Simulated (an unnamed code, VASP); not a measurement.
**Two plane-wave programs on Ga4SbN3**

```xyz
8
Lattice="5.2520 0.0000 0.0468 0.0000 3.2373 0.0000 0.0555 0.0000 7.5689" Properties=species:S:1:pos:R:3 pbc="T T T"
N    -0.0030    0.0000    1.8803
N     0.0244    1.6186    6.8167
N     2.6267    1.6186    1.1511
Sb    2.5378    0.0000    4.7010
Ga    1.8408    0.0000    1.9539
Ga    1.9517    1.6186    6.9370
Ga    4.5955    1.6186    1.2229
Ga    5.0297    0.0000    5.7767
```

Alike in both runs: task single point; functional PBE; k mesh 6 × 8 × 4; occupations fermi-dirac, width 0.02 eV; no spin polarisation.

|  | VASP | unnamed code |
| --- | --- | --- |
| version | VASP 6.6.1 | unnamed code |
| potentials or method | VASP PAW PBE potentials, release 64 (N, Sb, Ga_d) | plane waves, PAW |
| plane-wave cutoff (eV) | 520 | 420 |
| valence electrons in the cell | 72 | 82 |

VASP gave:

* pressure (GPa): 3.9
* traceless stress, the component that is largest in VASP (GPa): 0.49
* rms of the force components (eV/Å): 0.120

Task: Which values does the unnamed code return?

Result: Pressure (GPa): 3.9; traceless stress, the component that is largest in VASP (GPa): 0.50; rms of the force components (eV/Å): 0.119.

Atom by atom the forces differ by 0.010 eV/Å (rms over components). The functional is the same, so the differences come from potentials, cutoffs and numerics. VASP's potentials hold 72 valence electrons a cell and the unnamed code's 82, so a difference there can come from the potentials and not from the codes.

Neither program's run includes spin-orbit coupling.

Run times:

|  | VASP | unnamed code |
| --- | --- | --- |
| wall time | not given | 26 s |
| run on | 1 core | 4 threads |
| processor | Intel Xeon 8259CL | Arm Neoverse V1 |
| launch command | `mpirun -np 1 vasp_std > vasp.out` | `dft run input.yaml --threads 4 --pin off --max-ram 6451MiB --backend cpu --events-out ev --progress --plain --runs-dir out` |

Each time is that of a single run on a shared host, so it is rough. A run may also have computed things that aren't shown. The unnamed code was a development build.
